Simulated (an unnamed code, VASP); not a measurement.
## Two plane-wave programs on LaRe

INCAR

```
PREC     = Accurate       # precision mode
ENCUT    = 520            # plane-wave cutoff, eV
EDIFF    = 1E-6           # SCF threshold, eV
ISMEAR   = 0              # smearing method
SIGMA    = 0.05           # smearing width, eV
LREAL    = F              # projectors in reciprocal space
LASPH    = T              # aspherical terms in the spheres
NELM     = 60             # most SCF steps
ALGO     = Fast           # electronic algorithm
ISIF     = 2              # what is computed and relaxed
LWAVE    = F              # write WAVECAR
LCHARG   = F              # write CHGCAR
GGA      = PE             # functional
NBANDS   = 16             # bands
```

KPOINTS

```
regular mesh
0
Gamma
  10 10 10
```

Contents of POSCAR:

```
LaRe
1.0
    3.6992319249      0.0000000000      0.0000000000
    0.0000000000      3.6992319249      0.0000000000
    0.0000000000      0.0000000000      3.6992319249
La Re
1 1
Direct
    0.0000000000      0.0000000000      0.0000000000
    0.5000000000      0.5000000000      0.5000000000
```

Input for the unnamed code:

```yaml
crystal:
  lattice:
    - [3.6992319249, 0.0, 0.0]
    - [0.0, 3.6992319249, 0.0]
    - [0.0, 0.0, 3.6992319249]
  atoms:
    - { symbol: La, position: [0.0, 0.0, 0.0] }
    - { symbol: Re, position: [0.5, 0.5, 0.5] }
basis:
  ecutwfc: 420
  ecutrho_ratio: 4
kpoints:
  mp_grid: { grid: [10, 10, 10] }
hamiltonian:
  xc: pbe
scf:
  occupations: { method: gaussian, width: 0.05 }
output:
  forces: true
  stress: true
  eigenvalues: true
```

Alike in both runs: task single point; functional PBE; k mesh 10 × 10 × 10; occupations gaussian, width 0.05 eV; no spin polarisation.

|  | VASP | unnamed code |
| --- | --- | --- |
| version | VASP 6.6.1 | unnamed code |
| potentials or method | VASP PAW PBE potentials, release 64 (La, Re) | scalar-relativistic, plane waves, PAW |
| plane-wave cutoff (eV) | 520 | 420 |
| valence electrons in the cell | 18 | 26 |

|  | VASP | unnamed code | unnamed code less VASP |
| --- | --- | --- | --- |
| gap on the k mesh at the Fermi level (eV) | none | none | - |
| pressure (GPa) | -7.3 | -7.2 | +0.14 |

A gap of «none» marks a metal or a gap that the smearing closes. VASP's potentials hold 18 valence electrons a cell and the unnamed code's 26, so a difference there can come from the potentials and not from the codes.

Spin-orbit coupling is off throughout.

Time and hardware:

|  | unnamed code | VASP |
| --- | --- | --- |
| wall time | 1.5 s | not given |
| run on | 2 threads | 1 core |
| processor | Arm Neoverse V2 | Intel Xeon 6975P-C (Granite Rapids) |
| launch command | `dft run input.yaml --threads 2 --pin off --max-ram 2662MiB --backend cpu --events-out ev --progress --plain --runs-dir out` | `mpirun -np 1 vasp_std > vasp.out` |

Each time is that of a single run on a shared host, so it is rough. A time includes anything else that the run computed. The unnamed code was a development build.
